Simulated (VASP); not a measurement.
AlCo3:

```
Al Co
1.0
     3.57495    0.00000    0.00000
     0.00000    3.57495    0.00000
     0.00000    0.00000    3.57495
Al Co
1 3
Cartesian
  0.0000 0.0000 0.0000
  1.7875 1.7875 0.0000
  1.7875 0.0000 1.7875
  0.0000 1.7875 1.7875
```

Base run:

```yaml
Program: VASP 6.6.1
Functional: r2SCAN
Potentials_or_basis: VASP PAW PBE potentials, release 64 (Al, Co)
Cutoff: 520 eV
k_mesh: 12 × 12 × 12
Occupations: gaussian, width 0.1 eV
Spin: no spin polarisation
```

Its results: band gap on the k mesh zero (bands 15 and 16 overlap by 1.09 eV); pressure -13.2 GPa.

Task: The run is repeated on the same cell with these changes: functional from r2SCAN to PBEsol. What comes out?

Result: Band gap on the k mesh zero (bands 15 and 16 overlap by 1.02 eV); pressure -13.9 GPa.

Caveats: the cell stands under tension; the PAW data sets were made with another functional, which shifts forces and pressure a little; the run has no spin polarisation.

Wall times with 4 atoms in the input: PBEsol single point, 33 s; r2SCAN single point, 2.1 min. They ran on one MPI rank of Intel Xeon 6975P-C (Granite Rapids). The times give a sense of scale, and aren't a controlled comparison. The hosts were shared, so the times are rough.
